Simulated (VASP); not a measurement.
# SiGe2 (P6/mmm) in VASP: notebook

SiGe2 is run at these levels: PBE; tasks: single point, relaxation of cell and atoms.

All numbers are computed with VASP 6.6.1; they aren't measurements. Logs are shortened: lines on timing, memory, paths and dates and some standing lists are left out, and cuts for length are marked.

## 1. The cell of the first run

The structure is hexagonal, space group P6/mmm (No. 191). Conventional cell: a = 4.809 Å, b = 4.809 Å, c = 2.711 Å, α = 90.00°, β = 90.00°, γ = 120.00°. Within 3.6 Å of Si (site symmetry 6/mmm) lie 2 Si at 2.71 Å and 12 Ge at 3.09 Å. Within 3.6 Å of Ge (site symmetry -6m2) lie 5 Ge at 2.71 to 2.78 Å and 6 Si at 3.09 Å.

The cell was generated, and may not be a known phase.

## 2. Single point, PBE

INCAR

```
SYSTEM = SiGe2
PREC = Accurate
ENCUT = 520
EDIFF = 1E-7
ISMEAR = 0
SIGMA = 0.1
LREAL = .FALSE.
LASPH = .TRUE.
NELM = 60
ALGO = Normal
ISIF = 2
LWAVE = .FALSE.
LCHARG = .TRUE.
GGA = PE
LELF = .TRUE.
LVHAR = .TRUE.
NBANDS = 23
```

KPOINTS

```
regular mesh
0
G
  12 12 16
  0 0 0
```

POSCAR

```
SiGe2
1.0
    4.8090438664      0.0000000000      0.0000000000
   -2.4045219332      4.1647541562      0.0000000000
    0.0000000000      0.0000000000      2.7110020142
Si Ge
1 2
Direct
    0.0000000000      0.0000000000      0.0000000000
    0.3333333333      0.6666666667      0.5000000000
    0.6666666667      0.3333333333      0.5000000000
```

Potentials or basis: VASP PAW PBE potentials, release 64 (Si, Ge_d).

Command:

```sh
$ cat potpaw_PBE.64/Si/POTCAR potpaw_PBE.64/Ge_d/POTCAR > POTCAR
$ mpirun -np 1 vasp_std > vasp.out
```

OUTCAR:

```text
SYSTEM = SiGe2
   PREC = Accurate
   ENCUT = 520
   EDIFF = 1E-7
   ISMEAR = 0
   LREAL = .FALSE.
   LASPH = .TRUE.
   NELM = 60
   ISIF = 2
   GGA = PE

 ion  position               nearest neighbor table
   1  0.000  0.000  0.000-
   2  0.333  0.667  0.500-   3 2.78   3 2.78   3 2.78
   3  0.667  0.333  0.500-   2 2.78   2 2.78   2 2.78

  LATTYP: Found a hexagonal cell.
 ALAT       =     4.8090438664
 C/A-ratio  =     0.5637299408

  Lattice vectors:

 A1 = (   4.8090438664,   0.0000000000,   0.0000000000)
 A2 = (  -2.4045219332,   4.1647541562,   0.0000000000)
 A3 = (   0.0000000000,   0.0000000000,   2.7110020142)

Analysis of symmetry for initial positions (statically):
=====================================================================
 Subroutine PRICEL returns:
 Original cell was already a primitive cell.

 Routine SETGRP: Setting up the symmetry group for a
 hexagonal supercell.

 Subroutine GETGRP returns: Found 24 space group operations
 (whereof 24 operations were pure point group operations)
 out of a pool of 24 trial point group operations.

The static configuration has the point symmetry D_6h.

Analysis of symmetry for dynamics (positions and initial velocities):
=====================================================================
 Subroutine PRICEL returns:
 Original cell was already a primitive cell.

 Routine SETGRP: Setting up the symmetry group for a
 hexagonal supercell.

 Subroutine GETGRP returns: Found 24 space group operations
 (whereof 24 operations were pure point group operations)
 out of a pool of 24 trial point group operations.

The dynamic configuration has the point symmetry D_6h.

 Subroutine INISYM returns: Found 24 space group operations
 (whereof 24 operations are pure point group operations),
 and found     1 'primitive' translations

----------------------------------------------------------------------------------------

                                     Primitive cell

  volume of cell :      54.2973

  direct lattice vectors                    reciprocal lattice vectors
     4.809043866  0.000000000  0.000000000     0.207941543  0.120055106  0.000000000
    -2.404521933  4.164754156  0.000000000     0.000000000  0.240110211  0.000000000
     0.000000000  0.000000000  2.711002014     0.000000000  0.000000000  0.368867302

  length of vectors
     4.809043866  4.809043866  2.711002014     0.240110211  0.240110211  0.368867302

  position of ions in fractional coordinates (direct lattice)
     0.000000000  0.000000000  0.000000000
     0.333333333  0.666666667  0.500000000
     0.666666667  0.333333333  0.500000000

  ion indices of the primitive-cell ions
   primitive index   ion index
                 1           1
                 2           2
                 3           3

----------------------------------------------------------------------------------------

 KPOINTS: regular mesh

Automatic generation of k-mesh.
 Grid dimensions read from file:
 generate k-points for:   12   12   16

 Generating k-lattice:

  Cartesian coordinates                     Fractional coordinates (reciprocal lattice)
     0.017328462  0.010004592  0.000000000     0.083333333  0.000000000  0.000000000
     0.000000000  0.020009184  0.000000000     0.000000000  0.083333333  0.000000000
     0.000000000  0.000000000  0.023054206     0.000000000  0.000000000  0.062500000

  Length of vectors
     0.020009184  0.020009184  0.023054206

  Shift w.r.t. Gamma in fractional coordinates (k-lattice)
     0.000000000  0.000000000  0.000000000

 Subroutine IBZKPT returns following result:
 ===========================================

 Found    171 irreducible k-points:

 Following reciprocal coordinates:
            Coordinates               Weight
  0.000000  0.000000  0.000000      1.000000
  0.083333  0.000000  0.000000      6.000000
  0.166667  0.000000  0.000000      6.000000
  0.250000  0.000000  0.000000      6.000000
  0.333333  0.000000  0.000000      6.000000
  0.416667  0.000000  0.000000      6.000000
[... 16 lines left out ...]
  0.250000  0.000000  0.062500     12.000000
  0.333333  0.000000  0.062500     12.000000
 [... further k-points ...]
   k-points           NKPTS =    171   k-points in BZ     NKDIM =    171   number of bands    NBANDS=     23
   number of dos      NEDOS =    301   number of ions     NIONS =      3
   total plane-waves  NPLWV =  25920
   dimension x,y,z NGX =    36 NGY =   36 NGZ =   20
   dimension x,y,z NGXF=    72 NGYF=   72 NGZF=   40
   ions per type =               1   2
   NGX,Y,Z   is equivalent  to a cutoff of  12.44, 12.44, 12.26 a.u.
   NGXF,Y,Z  is equivalent  to a cutoff of  24.89, 24.89, 24.53 a.u.
 SYSTEM =  SiGe2
   PREC   = accura    normal or accurate (medium, high low for compatibility)
   ISTART =      0    job   : 0-new  1-cont  2-samecut
   ICHARG =      2    charge: 1-file 2-atom 10-const
   ISPIN  =      1    spin polarized calculation?
   LNONCOLLINEAR =      F non collinear calculations
   LSORBIT =      F    spin-orbit coupling
   LASPH  =      T    aspherical Exc in radial PAW
   ENCUT  =  520.0 eV  38.22 Ry    6.18 a.u.   8.94  8.94  5.04*2*pi/ulx,y,z
   NELM   =     60;   NELMIN=  2; NELMDL= -5     # of ELM steps
   EDIFF  = 0.1E-06   stopping-criterion for ELM
   LREAL  =      F    real-space projection
   EDIFFG = 0.1E-05   stopping-criterion for IOM
   NSW    =      0    number of steps for IOM
   IBRION =     -1    ionic relax: 0-MD 1-quasi-New 2-CG
   NFREE  =      0    steps in history (QN), initial steepest desc. (CG)
   ISIF   =      2    stress and relaxation
   ISYM   =      2    0-nonsym 1-usesym 2-fastsym
   POTIM  = 0.5000    time-step for ionic-motion
   TEBEG  =    0.0;   TEEND  =   0.0 temperature during run
   PSTRESS=    0.0 pullay stress
   NELECT =      32.0000    total number of electrons
   NUPDOWN=      -1.0000    fix difference up-down
   EMIN   =  10.00;   EMAX   =-10.00  energy-range for DOS
   EFERMI =   0.00;   METHOD = LEGACY
   ISMEAR =     0;   SIGMA  =   0.10  broadening in eV -4-tet -1-fermi 0-gaus
   EFERMI_NEDOS =   21; number of points for ismear=-14 and -15
   IALGO  =     38    algorithm
   IMIX   =      4    mixing-type and parameters
     AMIX     =   0.40;   BMIX     =  1.00
     AMIX_MAG =   1.60;   BMIX_MAG =  1.00
  volume/ion in A,a.u.               =      18.10       122.14
  Fermi-wavevector in a.u.,A,eV,Ry     =   1.372563  2.593767 25.632399  1.883928
  Thomas-Fermi vector in A             =   2.498158
   LORBIT       =      0    0 simple, 1 ext, 2 COOP (PROOUT), +10 PAW based schemes
   GGA     = PE    functional components
   LHFCALC =     F    Hartree Fock is set to
   AEXX    =    0.0000 exact exchange contribution
   IVDW    =     0    specifies the selected vdW correction
   LEPSILON=     F    determine dielectric tensor
   LRPA    =     F    only Hartree local field effects (RPA)
 non-spin polarized calculation
 Gauss-broadening in eV      SIGMA  =   0.10
  energy-cutoff  :      520.00
  volume of cell :       54.30
 maximum number of plane-waves:      1482
 NGX is ok and might be reduce to    36

 number of electron      32.0000005 magnetization

 Free energy of the ion-electron system (eV)
  ---------------------------------------------------
  ext. energy  EPLUGINS =         0.00000000
  ---------------------------------------------------
  free energy    TOTEN  =       -13.01659110 eV

  energy without entropy =      -13.00823942  energy(sigma->0) =      -13.01241526

 E-fermi :   7.2865     XC(G=0): -11.0995

 val. band max:        7.2820510998   @ k =   0.3333   0.1667   0.5000
 cond. band min:       7.2892135381   @ k =   0.1667   0.1667   0.4375
 fundamental gap:      0.0071624383
 Fermi energy:         7.2865347258

 k-point     1 :       0.0000    0.0000    0.0000
  band No.  band energies     occupation
      1     -17.5165      2.00000
      2     -17.4530      2.00000
      3     -17.4130      2.00000
      4     -17.4130      2.00000
      5     -17.3640      2.00000
      6     -17.3640      2.00000
[... 15 lines left out ...]
     22      17.6151      0.00000
     23      18.3557      0.00000

 k-point     2 :       0.0833    0.0000    0.0000
  band No.  band energies     occupation
      1     -17.5159      2.00000
      2     -17.4555      2.00000
      3     -17.4164      2.00000
      4     -17.4129      2.00000
      5     -17.3622      2.00000
      6     -17.3605      2.00000
[... 15 lines left out ...]
     22      17.5053      0.00000
     23      18.2446      0.00000

 k-point     3 :       0.1667    0.0000    0.0000
  band No.  band energies     occupation
      1     -17.5142      2.00000
      2     -17.4619      2.00000
      3     -17.4238      2.00000
      4     -17.4129      2.00000
      5     -17.3574      2.00000
      6     -17.3524      2.00000
[... 15 lines left out ...]
     22      17.1966      0.00000
     23      17.9546      0.00000

 k-point     4 :       0.2500    0.0000    0.0000
  band No.  band energies     occupation
      1     -17.5115      2.00000
      2     -17.4701      2.00000
      3     -17.4319      2.00000
      4     -17.4131      2.00000
      5     -17.3515      2.00000
      6     -17.3480      2.00000
[... 15 lines left out ...]
     22      16.7111      0.00000
     23      17.6267      0.00000

 k-point     5 :       0.3333    0.0000    0.0000
  band No.  band energies     occupation
      1     -17.5079      2.00000
      2     -17.4785      2.00000
      3     -17.4386      2.00000
      4     -17.4136      2.00000
      5     -17.3487      2.00000
      6     -17.3460      2.00000
[... 15 lines left out ...]
     22      16.3105      0.00000
     23      17.3766      0.00000

 k-point     6 :       0.4167    0.0000    0.0000
  band No.  band energies     occupation
      1     -17.5038      2.00000
      2     -17.4859      2.00000
      3     -17.4429      2.00000
      4     -17.4140      2.00000
      5     -17.3492      2.00000
      6     -17.3422      2.00000
[... 15 lines left out ...]
     22      15.9692      0.00000
     23      17.1319      0.00000

 k-point     7 :       0.5000    0.0000    0.0000
  band No.  band energies     occupation
      1     -17.5013      2.00000
      2     -17.4895      2.00000
      3     -17.4444      2.00000
      4     -17.4142      2.00000
      5     -17.3493      2.00000
      6     -17.3409      2.00000
[... 353 lines left out ...]
     22      17.2506      0.00000
     23      17.5545      0.00000

 k-point    21 :       0.0833    0.0000    0.0625
  band No.  band energies     occupation
      1     -17.5084      2.00000
      2     -17.4477      2.00000
      3     -17.4160      2.00000
      4     -17.4122      2.00000
      5     -17.3618      2.00000
      6     -17.3602      2.00000
[... 15 lines left out ...]
     22      17.2791      0.00000
     23      17.4157      0.00000

 k-point    22 :       0.1667    0.0000    0.0625
  band No.  band energies     occupation
      1     -17.5068      2.00000
      2     -17.4548      2.00000
      3     -17.4234      2.00000
      4     -17.4115      2.00000
      5     -17.3570      2.00000
      6     -17.3523      2.00000
[... 15 lines left out ...]
     22      17.0805      0.00000
     23      17.3736      0.00000

 k-point    23 :       0.2500    0.0000    0.0625
  band No.  band energies     occupation
      1     -17.5041      2.00000
      2     -17.4635      2.00000
      3     -17.4315      2.00000
      4     -17.4112      2.00000
      5     -17.3514      2.00000
      6     -17.3511      2.00000
[... 15 lines left out ...]
     22      16.7312      0.00000
     23      17.5155      0.00000

 k-point    24 :       0.3333    0.0000    0.0625
  band No.  band energies     occupation
      1     -17.5006      2.00000
      2     -17.4722      2.00000
      3     -17.4381      2.00000
      4     -17.4114      2.00000
      5     -17.3520      2.00000
      6     -17.3457      2.00000
[... 15 lines left out ...]
     22      16.4750      0.00000
     23      17.4999      0.00000

 [... further k-points ...]

------------------------ aborting loop because EDIFF is reached ----------------------------------------

  FORCE on cell =-STRESS in cart. coord.  units (eV):
  Direction    XX          YY          ZZ          XY          YZ          ZX
  --------------------------------------------------------------------------------------
  -------------------------------------------------------------------------------------
  Total        0.0018473      0.0018473     -0.0022254     -0.0000000      0.0000000      0.0000000
  in kB        0.0545093      0.0545093     -0.0656665     -0.0000000      0.0000000      0.0000000
  external PRESSURE =       0.0144507 kB  Pullay stress =       0.0000000 kB

 VOLUME and BASIS-vectors are now :
 -----------------------------------------------------------------------------
  energy-cutoff  :      520.00
  volume of cell :       54.30
      direct lattice vectors                 reciprocal lattice vectors
     4.809043866  0.000000000  0.000000000     0.207941543  0.120055106  0.000000000
    -2.404521933  4.164754156  0.000000000     0.000000000  0.240110211  0.000000000
     0.000000000  0.000000000  2.711002014     0.000000000  0.000000000  0.368867302

 POSITION                                       TOTAL-FORCE (eV/Angst)
 -----------------------------------------------------------------------------------
      0.00000      0.00000      0.00000        -0.000000      0.000000      0.000000
     -0.00000      2.77650      1.35550        -0.000000     -0.000000     -0.000000
      2.40452      1.38825      1.35550         0.000000      0.000000      0.000000
 -----------------------------------------------------------------------------------
    total drift:                                0.000000      0.000000     -0.000000

  FREE ENERGIE OF THE ION-ELECTRON SYSTEM (eV)
  ---------------------------------------------------
  free  energy   TOTEN  =       -13.0165911042 eV

  energy  without entropy=      -13.0082394202  energy(sigma->0) =      -13.01241526
```

Run time: 2.5 min. Hardware: 1 thread of Intel Xeon 6975P-C (Granite Rapids), shared host; peak memory 0.3 GiB.

Results:

| Item | Value |
| --- | --- |
| Free energy | -13.0166 eV |
| Pressure | 0.0 GPa |
| Band gap on the k mesh | zero (bands 16 and 17 overlap by 5.28 eV) |

Levels at points of the mesh, in eV from the Fermi level:
```
           k point  band 14  band 15  band 16  band 17  band 18  band 19
(0.00, 0.00, 0.00)    -3.60    -3.60    -3.40    -3.40     5.62     8.52
(0.50, 0.00, 0.00)    -5.67     0.89     0.98     2.62     2.66     4.47
(0.00, 0.00, 0.50)    -1.50    -0.94    -0.94    -0.23    -0.23     1.03
(0.50, 0.00, 0.50)    -4.96    -3.00    -2.14    -1.63     0.22     4.22
```

(Part 1 of 2 ends here.)
